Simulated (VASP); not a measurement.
# InSb (Pmmn) in VASP: a series of runs

The runs below take InSb through single point, with PBE.

Program: VASP 6.6.1. These are calculated values, not measurements. Logs are shortened: lines on timing, memory, paths and dates and some standing lists are left out, and cuts for length are marked.

**1. The cell of the first run**

Symmetry: Pmmn, No. 59, orthorhombic system. Conventional cell: a = 5.920 Å, b = 5.938 Å, c = 3.222 Å, α = 90.00°, β = 90.00°, γ = 90.00°. Within 4.2 Å of In (site symmetry mm2) lie 8 Sb at 3.09 to 3.79 Å and 6 In at 3.22 to 4.19 Å. Within 4.1 Å of Sb (site symmetry mm2) lie 8 In at 3.09 to 3.79 Å and 2 Sb at 3.22 Å.

**2. Single point, PBE**

INCAR

```
PREC = Accurate
ENCUT = 500
EDIFF = 1E-6
ISMEAR = 0
SIGMA = 0.2
LREAL = False
LASPH = True
NELM = 120
ALGO = Normal
ISIF = 2
LWAVE = False
LCHARG = False
GGA = PE
NBANDS = 26
GGA_COMPAT = False
```

KPOINTS

```
regular mesh
0
Gamma
  4 4 7
```

POSCAR

```
InSb
1.0
    5.9204200000      0.0000000000      0.0000000000
    0.0000000000      5.9380040000      0.0000000000
    0.0000000000      0.0000000000      3.2224990000
In Sb
2 2
Direct
    0.0000000000      0.0000000000      0.0088050000
    0.5000000000      0.5000000000      0.9911950000
    0.0000000000      0.5000000000      0.2769970000
    0.5000000000      0.0000000000      0.7230030000
```

Potentials or basis: VASP PAW PBE potentials, release 64 (In_d, Sb).

The run is started by

```console
cat potpaw_PBE.64/In_d/POTCAR potpaw_PBE.64/Sb/POTCAR > POTCAR
mpirun -np 1 vasp_std > vasp.out
```

OUTCAR:

```text
PREC = Accurate
   ENCUT = 500
   EDIFF = 1E-6
   ISMEAR = 0
   LREAL = False
   LASPH = True
   NELM = 120
   ISIF = 2
   GGA = PE

 ion  position               nearest neighbor table
   1  0.000  0.000  0.009-   3 3.09   3 3.09   4 3.10   4 3.10   4 3.75   4 3.75   3 3.79   3 3.79

   2  0.500  0.500  0.991-   4 3.09   4 3.09   3 3.10   3 3.10   3 3.75   3 3.75   4 3.79   4 3.79

   3  0.000  0.500  0.277-   1 3.09   1 3.09   2 3.10   2 3.10   2 3.75   2 3.75   1 3.79   1 3.79

   4  0.500  0.000  0.723-   2 3.09   2 3.09   1 3.10   1 3.10   1 3.75   1 3.75   2 3.79   2 3.79

  LATTYP: Found a simple orthorhombic cell.
 ALAT       =     3.2224990000
 B/A-ratio  =     1.8372139138
 C/A-ratio  =     1.8426705485

  Lattice vectors:

 A1 = (   0.0000000000,   0.0000000000,   3.2224990000)
 A2 = (   5.9204200000,   0.0000000000,   0.0000000000)
 A3 = (   0.0000000000,   5.9380040000,   0.0000000000)

Analysis of symmetry for initial positions (statically):
=====================================================================
 Subroutine PRICEL returns:
 Original cell was already a primitive cell.

 Routine SETGRP: Setting up the symmetry group for a
 simple orthorhombic supercell.

 Subroutine GETGRP returns: Found  8 space group operations
 (whereof  4 operations were pure point group operations)
 out of a pool of  8 trial point group operations.

The static configuration has the point symmetry C_2v.
 The point group associated with its full space group is D_2h.

Analysis of symmetry for dynamics (positions and initial velocities):
=====================================================================
 Subroutine PRICEL returns:
 Original cell was already a primitive cell.

 Routine SETGRP: Setting up the symmetry group for a
 simple orthorhombic supercell.

 Subroutine GETGRP returns: Found  8 space group operations
 (whereof  4 operations were pure point group operations)
 out of a pool of  8 trial point group operations.

The dynamic configuration has the point symmetry C_2v.
 The point group associated with its full space group is D_2h.

 Subroutine INISYM returns: Found  8 space group operations
 (whereof  4 operations are pure point group operations),
 and found     1 'primitive' translations

----------------------------------------------------------------------------------------

                                     Primitive cell

  volume of cell :     113.2885

  direct lattice vectors                    reciprocal lattice vectors
     5.920420000  0.000000000  0.000000000     0.168906936  0.000000000  0.000000000
     0.000000000  5.938004000  0.000000000     0.000000000  0.168406758  0.000000000
     0.000000000  0.000000000  3.222499000     0.000000000  0.000000000  0.310318172

  length of vectors
     5.920420000  5.938004000  3.222499000     0.168906936  0.168406758  0.310318172

  position of ions in fractional coordinates (direct lattice)
     0.000000000  0.000000000  0.008805000
     0.500000000  0.500000000  0.991195000
     0.000000000  0.500000000  0.276997000
     0.500000000  0.000000000  0.723003000

  ion indices of the primitive-cell ions
   primitive index   ion index
                 1           1
                 2           2
                 3           3
                 4           4

----------------------------------------------------------------------------------------

 KPOINTS: regular mesh

Automatic generation of k-mesh.
 Grid dimensions read from file:
 generate k-points for:    4    4    7

 Generating k-lattice:

  Cartesian coordinates                     Fractional coordinates (reciprocal lattice)
     0.042226734  0.000000000  0.000000000     0.250000000  0.000000000  0.000000000
     0.000000000  0.042101689  0.000000000     0.000000000  0.250000000  0.000000000
     0.000000000  0.000000000  0.044331167     0.000000000  0.000000000  0.142857143

  Length of vectors
     0.042226734  0.042101689  0.044331167

  Shift w.r.t. Gamma in fractional coordinates (k-lattice)
     0.000000000  0.000000000  0.000000000

 Subroutine IBZKPT returns following result:
 ===========================================

 Found     36 irreducible k-points:

 Following reciprocal coordinates:
            Coordinates               Weight
  0.000000  0.000000  0.000000      1.000000
  0.250000  0.000000  0.000000      2.000000
  0.500000  0.000000  0.000000      1.000000
  0.000000  0.250000  0.000000      2.000000
  0.250000  0.250000  0.000000      4.000000
  0.500000  0.250000  0.000000      2.000000
[... 16 lines left out ...]
  0.250000  0.250000  0.285714      8.000000
  0.500000  0.250000  0.285714      4.000000
 [... further k-points ...]
   k-points           NKPTS =     36   k-points in BZ     NKDIM =     36   number of bands    NBANDS=     26
   number of dos      NEDOS =    301   number of ions     NIONS =      4
   total plane-waves  NPLWV =  55296
   dimension x,y,z NGX =    48 NGY =   48 NGZ =   24
   dimension x,y,z NGXF=    96 NGYF=   96 NGZF=   48
   ions per type =               2   2
   NGX,Y,Z   is equivalent  to a cutoff of  13.48, 13.44, 12.38 a.u.
   NGXF,Y,Z  is equivalent  to a cutoff of  26.96, 26.88, 24.76 a.u.
 SYSTEM =  unknown system
   PREC   = accura    normal or accurate (medium, high low for compatibility)
   ISTART =      0    job   : 0-new  1-cont  2-samecut
   ICHARG =      2    charge: 1-file 2-atom 10-const
   ISPIN  =      1    spin polarized calculation?
   LNONCOLLINEAR =      F non collinear calculations
   LSORBIT =      F    spin-orbit coupling
   LASPH  =      T    aspherical Exc in radial PAW
   ENCUT  =  500.0 eV  36.75 Ry    6.06 a.u.  10.79 10.83  5.88*2*pi/ulx,y,z
   NELM   =    120;   NELMIN=  2; NELMDL= -5     # of ELM steps
   EDIFF  = 0.1E-05   stopping-criterion for ELM
   LREAL  =      F    real-space projection
[... 7 lines left out ...]
   TEBEG  =    0.0;   TEEND  =   0.0 temperature during run
   PSTRESS=    0.0 pullay stress
   NELECT =      36.0000    total number of electrons
   NUPDOWN=      -1.0000    fix difference up-down
   EMIN   =  10.00;   EMAX   =-10.00  energy-range for DOS
   EFERMI =   0.00;   METHOD = LEGACY
   ISMEAR =     0;   SIGMA  =   0.20  broadening in eV -4-tet -1-fermi 0-gaus
   EFERMI_NEDOS =   21; number of points for ismear=-14 and -15
   IALGO  =     38    algorithm
   IMIX   =      4    mixing-type and parameters
     AMIX     =   0.40;   BMIX     =  1.00
     AMIX_MAG =   1.60;   BMIX_MAG =  1.00
  volume/ion in A,a.u.               =      28.32       191.13
  Fermi-wavevector in a.u.,A,eV,Ry     =   1.117156  2.111118 16.980574  1.248037
  Thomas-Fermi vector in A             =   2.253776
   LORBIT       =      0    0 simple, 1 ext, 2 COOP (PROOUT), +10 PAW based schemes
   GGA     = PE    functional components
   LHFCALC =     F    Hartree Fock is set to
   AEXX    =    0.0000 exact exchange contribution
   IVDW    =     0    specifies the selected vdW correction
   LEPSILON=     F    determine dielectric tensor
   LRPA    =     F    only Hartree local field effects (RPA)
 non-spin polarized calculation
 Gauss-broadening in eV      SIGMA  =   0.20
  energy-cutoff  :      500.00
  volume of cell :      113.29
 maximum number of plane-waves:      2904
 NGX is ok and might be reduce to    48

 number of electron      36.0000004 magnetization

 Free energy of the ion-electron system (eV)
  ---------------------------------------------------
  ext. energy  EPLUGINS =         0.00000000
  ---------------------------------------------------
  free energy    TOTEN  =       -13.48032041 eV

  energy without entropy =      -13.45538485  energy(sigma->0) =      -13.46785263

 E-fermi :   7.1024     XC(G=0):  -9.8727

 val. band max:        7.0615941979   @ k =   0.0000   0.0000   0.4286
 cond. band min:       7.1327918070   @ k =   0.0000   0.2500   0.1429
 fundamental gap:      0.0711976091
 Fermi energy:         7.1023682959

 k-point     1 :       0.0000    0.0000    0.0000
  band No.  band energies     occupation
      1      -7.6924      2.00000
      2      -7.6614      2.00000
      3      -7.5780      2.00000
      4      -7.4663      2.00000
      5      -7.4491      2.00000
      6      -7.3896      2.00000
[... 18 lines left out ...]
     25      15.5378      0.00000
     26      15.6676      0.00000

 k-point     2 :       0.2500    0.0000    0.0000
  band No.  band energies     occupation
      1      -7.6865      2.00000
      2      -7.6647      2.00000
      3      -7.5530      2.00000
      4      -7.4610      2.00000
      5      -7.4561      2.00000
      6      -7.4019      2.00000
[... 18 lines left out ...]
     25      13.7917      0.00000
     26      14.8997      0.00000

 k-point     3 :       0.5000    0.0000    0.0000
  band No.  band energies     occupation
      1      -7.6743      2.00000
      2      -7.6743      2.00000
      3      -7.5005      2.00000
      4      -7.5005      2.00000
      5      -7.4301      2.00000
      6      -7.4301      2.00000
[... 18 lines left out ...]
     25      13.9479      0.00000
     26      13.9479      0.00000

 k-point     4 :       0.0000    0.2500    0.0000
  band No.  band energies     occupation
      1      -7.6864      2.00000
      2      -7.6645      2.00000
      3      -7.5531      2.00000
      4      -7.4610      2.00000
      5      -7.4561      2.00000
      6      -7.4020      2.00000
[... 18 lines left out ...]
     25      13.8376      0.00000
     26      14.9271      0.00000

 k-point     5 :       0.2500    0.2500    0.0000
  band No.  band energies     occupation
      1      -7.6821      2.00000
      2      -7.6667      2.00000
      3      -7.5327      2.00000
      4      -7.4666      2.00000
      5      -7.4490      2.00000
      6      -7.4108      2.00000
[... 18 lines left out ...]
     25      13.3541      0.00000
     26      13.5263      0.00000

 k-point     6 :       0.5000    0.2500    0.0000
  band No.  band energies     occupation
      1      -7.6735      2.00000
      2      -7.6735      2.00000
      3      -7.4922      2.00000
      4      -7.4922      2.00000
      5      -7.4307      2.00000
      6      -7.4307      2.00000
[... 427 lines left out ...]
 k-point    21 :       0.5000    0.0000    0.2857
  band No.  band energies     occupation
      1      -7.4868      2.00000
      2      -7.4868      2.00000
      3      -7.4626      2.00000
      4      -7.4626      2.00000
      5      -7.4597      2.00000
      6      -7.4597      2.00000
[... 18 lines left out ...]
     25      11.7383      0.00000
     26      11.7383      0.00000

 k-point    22 :       0.0000    0.2500    0.2857
  band No.  band energies     occupation
      1      -7.5181      2.00000
      2      -7.4715      2.00000
      3      -7.4707      2.00000
      4      -7.4590      2.00000
      5      -7.4581      2.00000
      6      -7.4520      2.00000
[... 18 lines left out ...]
     25      12.6384      0.00000
     26      12.6960      0.00000

 k-point    23 :       0.2500    0.2500    0.2857
  band No.  band energies     occupation
      1      -7.5054      2.00000
      2      -7.4775      2.00000
      3      -7.4675      2.00000
      4      -7.4627      2.00000
      5      -7.4539      2.00000
      6      -7.4529      2.00000
[... 18 lines left out ...]
     25      12.8347      0.00000
     26      12.8839      0.00000

 k-point    24 :       0.5000    0.2500    0.2857
  band No.  band energies     occupation
      1      -7.4845      2.00000
      2      -7.4845      2.00000
      3      -7.4676      2.00000
      4      -7.4676      2.00000
      5      -7.4527      2.00000
      6      -7.4527      2.00000
[... 18 lines left out ...]
     25      12.2075      0.00000
     26      12.2075      0.00000

 [... further k-points ...]
[... 5 lines left out ...]
  --------------------------------------------------------------------------------------
  -------------------------------------------------------------------------------------
  Total       -0.0359054     -0.0510483      0.2652183      0.0000000      0.0000000      0.0000000
  in kB       -0.5077899     -0.7219488      3.7508372      0.0000000      0.0000000      0.0000000
  external PRESSURE =       0.8403662 kB  Pullay stress =       0.0000000 kB

 VOLUME and BASIS-vectors are now :
 -----------------------------------------------------------------------------
  energy-cutoff  :      500.00
  volume of cell :      113.29
      direct lattice vectors                 reciprocal lattice vectors
     5.920420000  0.000000000  0.000000000     0.168906936  0.000000000  0.000000000
     0.000000000  5.938004000  0.000000000     0.000000000  0.168406758  0.000000000
     0.000000000  0.000000000  3.222499000     0.000000000  0.000000000  0.310318172

 POSITION                                       TOTAL-FORCE (eV/Angst)
 -----------------------------------------------------------------------------------
      0.00000      0.00000      0.02837         0.000000      0.000000     -0.007231
      2.96021      2.96900      3.19412         0.000000      0.000000      0.007231
      0.00000      2.96900      0.89262         0.000000      0.000000     -0.013123
      2.96021      0.00000      2.32988         0.000000      0.000000      0.013123
 -----------------------------------------------------------------------------------
    total drift:                                0.000000      0.000000      0.000000

  FREE ENERGIE OF THE ION-ELECTRON SYSTEM (eV)
  ---------------------------------------------------
  free  energy   TOTEN  =       -13.4803204081 eV

  energy  without entropy=      -13.4553848475  energy(sigma->0) =      -13.46785263
```

Wall time 2.5 min (1 thread of Intel Xeon 8259CL, shared host); peak memory 0.27 GiB.

What came out:

* Free energy: -13.4803 eV
* Pressure: 0.1 GPa
* Largest force: 0.013 eV/Å
* Band gap on the k mesh: zero (bands 18 and 19 overlap by 2.52 eV)

Forces on the atoms (eV/Å):
```
In   0.000  0.000 -0.007
In   0.000  0.000  0.007
Sb   0.000  0.000 -0.013
Sb   0.000  0.000  0.013
```

Caveat: spin-orbit coupling is left out, which moves the levels of the heavy elements.

**3. Single point, PBE**

INCAR

```
SYSTEM = InSb
ALGO = Normal
EDIFF = 1E-6
ENCUT = 500
GGA = PE
GGA_COMPAT = .False.
ISIF = 2
ISMEAR = 0
LASPH = .True.
LCHARG = .False.
LREAL = .False.
LWAVE = .False.
NBANDS = 26
NELM = 120
PREC = Accurate
SIGMA = 0.4
```

KPOINTS

```
k-points
0
Gamma
  4 4 7
  0 0 0
```

POSCAR is that of step 2.

Potentials or basis: VASP PAW PBE potentials, release 64 (In_d, Sb).

The run is started by

```console
cat potpaw_PBE.64/In_d/POTCAR potpaw_PBE.64/Sb/POTCAR > POTCAR
mpirun -np 1 vasp_std > vasp.out
```

Wall time 2.2 min (1 thread of Intel Xeon 8259CL, shared host); peak memory 0.27 GiB.

Results (log left out):

| Quantity | Value |
| --- | --- |
| Free energy | -13.5182 eV |
| Pressure | 0.1 GPa |
| Largest force | 0.018 eV/Å |
| Band gap on the k mesh | zero (bands 18 and 19 overlap by 2.52 eV) |

Forces on the atoms (eV/Å):
```
In   0.000  0.000 -0.007
In   0.000  0.000  0.007
Sb   0.000  0.000 -0.018
Sb   0.000  0.000  0.018
```

Stress tensor (GPa, compression positive):
```
-0.06  0.00  0.00
 0.00 -0.02  0.00
 0.00  0.00  0.38
```

Levels at points of the mesh, in eV from the Fermi level:
```
           k point  band 14  band 15  band 16  band 17  band 18  band 19  band 20  band 21  band 22  band 23
(0.00, 0.00, 0.00)    -4.57    -4.56    -3.41    -2.02    -2.01     3.23     3.69     4.53     5.88     6.32
(0.50, 0.00, 0.00)    -5.86    -3.57    -3.57     0.16     0.16     3.06     3.06     4.20     4.20     6.11
(0.00, 0.50, 0.00)    -5.84    -3.56    -3.56     0.12     0.12     3.04     3.04     4.19     4.19     6.11
(0.50, 0.50, 0.00)    -7.33    -0.43    -0.43     1.50     1.50     1.74     1.74     1.87     1.87     4.08
```

Caveat: so wide a smearing shifts energies and pressures; spin-orbit coupling is left out, which moves the levels of the heavy elements.

The gap in the log of VASP goes by the Fermi energy; the results here count the filled bands.